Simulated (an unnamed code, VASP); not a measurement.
## One calculation of GaC2, two programs

Contents of INCAR:

```
PREC = Accurate
ENCUT = 600
EDIFF = 1E-7
ISMEAR = 0
SIGMA = 0.1
LREAL = F
LASPH = T
NELM = 120
ALGO = Normal
ISIF = 3
LWAVE = F
LCHARG = F
GGA = PE
IBRION = 2
NSW = 90
EDIFFG = -0.04
GGA_COMPAT = F
NELMIN = 4
```

KPOINTS

```
Automatic mesh
0
Gamma
  4 4 4
```

File POSCAR:

```
GaC2
1.0
    4.1966150868      0.0000000000      0.0000000000
    0.0000000000      4.1966150868      0.0000000000
    0.0000000000      0.0000000000      4.1966150868
Ga C
2 4
Direct
    0.0000000000      0.0000000000      0.0000000000
    0.5000000000      0.5000000000      0.5000000000
    0.2500000000      0.2500000000      0.2500000000
    0.2500000000      0.7500000000      0.7500000000
    0.7500000000      0.7500000000      0.2500000000
    0.7500000000      0.2500000000      0.7500000000
```

Input for the unnamed code:

```yaml
crystal:
  lattice:
    - [4.1966150868, 0.0, 0.0]
    - [0.0, 4.1966150868, 0.0]
    - [0.0, 0.0, 4.1966150868]
  atoms:
    - { symbol: Ga, position: [0.0, 0.0, 0.0] }
    - { symbol: Ga, position: [0.5, 0.5, 0.5] }
    - { symbol: C, position: [0.25, 0.25, 0.25] }
    - { symbol: C, position: [0.25, 0.75, 0.75] }
    - { symbol: C, position: [0.75, 0.75, 0.25] }
    - { symbol: C, position: [0.75, 0.25, 0.75] }
basis:
  ecutwfc: 420
kpoints:
  mp_grid: { grid: [4, 4, 4] }
hamiltonian:
  xc: pbe
scf:
  occupations: { method: gaussian, width: 0.1 }
  lower_state_search: "off"
output:
  forces: true
  stress: true
  eigenvalues: true
relax:
  adjacent_minimum: "off"
  f_tol: 0.04
  max_steps: 70
  cell: { stress_tol: 0.4 }
```

Alike in both runs: task relaxation of cell and atoms; functional PBE; k mesh 4 × 4 × 4; occupations gaussian, width 0.1 eV; no spin polarisation.

|  | VASP | unnamed code |
| --- | --- | --- |
| version | VASP 6.6.1 | unnamed code |
| potentials or method | VASP PAW PBE potentials, release 64 (Ga_d, C), cutoff 600 eV | scalar-relativistic, plane waves, PAW |
| valence electrons in the cell | 42 | 42 |

```tsv
	VASP	unnamed code	unnamed code less VASP
gap on the k mesh at the Fermi level, each at its own relaxed structure (eV)	none	none	-
relaxed volume (Å³/atom)	14.92	14.96	+0.035
relaxed cell length with the largest relative difference (Å)	4.474	4.477	+0.0035
```

A gap of «none» marks a metal or a gap that the smearing closes.

The k mesh is coarse, so the values compare programs but aren't converged. Noted on VASP's run: the volume moved by over 15 %.

Run times:

- unnamed code: 11 s of wall time on 1 thread of an Arm Neoverse V2, started by `dft run input.yaml --threads 1 --pin off --max-ram 2560MiB --backend cpu --events-out ev --progress --plain --runs-dir out`.

Each time is that of a single run on a shared host, so it is rough. The unnamed code's time covers its whole relaxation, of 7 steps. The unnamed code was a development build.
